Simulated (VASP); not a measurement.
Here is a VASP 6.6.1 calculation.

Contents of POSCAR:

```
PtSeS
1.0
    3.4773387381      0.0000000000      0.0000000000
   -1.7386693691      3.0114636848      0.0000000000
    0.0000000000      0.0000000000     32.0000000000
Pt S Se
1 1 1
Direct
    0.0000000000      0.0000000000      0.5031866022
    0.3333333333      0.6666666667      0.5446118191
    0.3333333333      0.6666666667      0.4522015788
```

Contents of INCAR.step1:

```
ALGO     = Normal         # electronic algorithm
DIPOL    = 0.5 0.5 0.500
EDIFF    = 1E-6           # SCF threshold, eV
ENCUT    = 400            # plane-wave cutoff, eV
GGA      = PE             # functional
GGA_COMPAT= F            
IDIPOL   = 3            
ISIF     = 2              # what is computed and relaxed
ISMEAR   = 0              # smearing method
IVDW     = 12             # dispersion correction
LASPH    = T              # aspherical terms in the spheres
LCHARG   = T              # write CHGCAR
LDIPOL   = T            
LMAXMIX  = 4              # l up to which the mixer works
LORBIT   = 11             # projections on sites
LREAL    = F              # projectors in reciprocal space
LWAVE    = F              # write WAVECAR
NBANDS   = 18             # bands
NEDOS    = 2001           # points of the DOS
NELM     = 120            # most SCF steps
NELMDL   = -8           
PREC     = Accurate       # precision mode
SIGMA    = 0.1            # smearing width, eV
```

File KPOINTS.step1:

```
k-points
0
Gamma
  15 15 1
```

Contents of INCAR.step2:

```
ALGO     = Normal         # electronic algorithm
DIPOL    = 0.5 0.5 0.500
EDIFF    = 1E-6           # SCF threshold, eV
ENCUT    = 400            # plane-wave cutoff, eV
GGA      = PE             # functional
GGA_COMPAT= F            
ICHARG   = 11             # starting density
IDIPOL   = 3            
ISIF     = 2              # what is computed and relaxed
ISMEAR   = -5             # smearing method
IVDW     = 12             # dispersion correction
LASPH    = T              # aspherical terms in the spheres
LCHARG   = F              # write CHGCAR
LDIPOL   = T            
LMAXMIX  = 4              # l up to which the mixer works
LORBIT   = 11             # projections on sites
LREAL    = F              # projectors in reciprocal space
LWAVE    = F              # write WAVECAR
NEDOS    = 1001           # points of the DOS
NELM     = 120            # most SCF steps
NELMDL   = -8           
PREC     = Accurate       # precision mode
SIGMA    = 0.1            # smearing width, eV
```

File KPOINTS.step2:

```
k-points
0
Gamma
  23 23 1
```

Potentials or basis: VASP PAW PBE potentials, release 64 (Pt, S, Se).

Run with:

```console
$ cat potpaw_PBE.64/Pt/POTCAR potpaw_PBE.64/S/POTCAR potpaw_PBE.64/Se/POTCAR > POTCAR
$ cp INCAR.step1 INCAR
$ cp KPOINTS.step1 KPOINTS
$ mpirun -np 1 vasp_std > vasp.out
$ cp INCAR.step2 INCAR
$ cp KPOINTS.step2 KPOINTS
$ mpirun -np 1 vasp_std > vasp.out
```

Question: Predict the dispersion energy per atom.

Answer: -0.300 eV.

Cost: the VASP run behind this (3 atoms in its input) needed 4.6 min on one MPI rank of Intel Xeon 8481C. The host was shared with other jobs, which can slow a run.
